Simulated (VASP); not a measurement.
Write the native input for VASP 6.6.1 that does the following.

```
Task                   : single point
Functional             : PBE
Potentials or basis    : VASP PAW PBE potentials, release 64 (P, C)
Cutoff                 : 520 eV
k mesh                 : 14 × 14 × 14
Occupations            : gaussian, width 0.1 eV
Spin                   : no spin polarisation
Dipole correction      : no
Further INCAR settings : ALGO = Normal; EDIFF = 1e-06; NBANDS = 22
```

The structure of PC2 lies in POSCAR:

```
PC2
1.0
   -1.2411887154      3.4998872640      5.9565366207
    1.2411887154     -3.4998872640      5.9565366207
    1.2411887154      3.4998872640     -5.9565366207
P C
2 4
Direct
    0.1426367732      0.1426367732      0.0000000000
    0.8573632268      0.8573632268      0.0000000000
    0.9744074714      0.7647584013      0.2096490701
    0.0255925286      0.2352415987      0.7903509299
    0.5551093311      0.7647584013      0.7903509299
    0.4448906689      0.2352415987      0.2096490701
```

One way to write it, as run:

INCAR

```
ALGO = Normal
EDIFF = 1E-6
ENCUT = 520
GGA = PE
ISIF = 2
ISMEAR = 0
LASPH = T
LCHARG = F
LREAL = F
LWAVE = F
NBANDS = 22
NELM = 100
PREC = Accurate
SIGMA = 0.1
```

KPOINTS

```
k-points
0
Gamma
  14 14 14
```

Potentials or basis: VASP PAW PBE potentials, release 64 (P, C).

Launch:

```bash
$ cat potpaw_PBE.64/P/POTCAR potpaw_PBE.64/C/POTCAR > POTCAR
$ mpirun -np 1 vasp_std > vasp.out
```

Results of the run:

* Pressure: 0.0 GPa
* Largest force: 0.072 eV/Å
* Band gap on the k mesh: zero (bands 13 and 14 overlap by 3.98 eV)

Run time: 25 min on 1 thread of Intel(R) Xeon(R) 6975P-C (Granite Rapids) (shared host), peak memory 0.94 GiB.
